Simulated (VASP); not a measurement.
Input of a VASP 6.6.1 run:

Contents of INCAR:

```
SYSTEM = Au
ALGO = Normal
EDIFF = 1E-6
EDIFFG = -0.02
ENCUT = 520
GGA = PE
IBRION = 2
ISIF = 2
ISMEAR = -1
LASPH = .True.
LCHARG = .False.
LREAL = .False.
LWAVE = .False.
NELM = 80
NSW = 80
PREC = Accurate
SIGMA = 0.05
```

KPOINTS

```
k-points
0
Gamma
  18 18 10
  0 0 0
```

Contents of POSCAR:

```
Au
1.0
    2.9381622711      0.0000000000      0.0000000000
   -1.4690811356      2.5445231672      0.0000000000
    0.0000000000      0.0000000000      4.9442178906
Au
2
Direct
    0.3333333333      0.6666666667      0.7500000000
    0.6666666667      0.3333333333      0.2500000000
```

Potentials or basis: VASP PAW PBE potentials, release 64 (Au).

The run is started by

```console
$ cat potpaw_PBE.64/Au/POTCAR > POTCAR
$ mpirun -np 1 vasp_std > vasp.out
```

What does it give for the band gap on the k mesh?

Zero (bands 11 and 12 overlap by 6.41 eV).

Final structure:
```
Au
1.0
     2.93816    0.00000    0.00000
    -1.46908    2.54452    0.00000
     0.00000    0.00000    4.94422
Au
2
Cartesian
  0.0000 1.6963 3.7082
  1.4691 0.8482 1.2361
```

Caveat: spin-orbit coupling is left out, which moves the levels of the heavy elements.

Time and hardware: the PBE relaxation behind this (2 atoms in its input) took 1.8 min on one MPI rank of virtual AMD Turin. The host was shared with other jobs, which can slow a run.
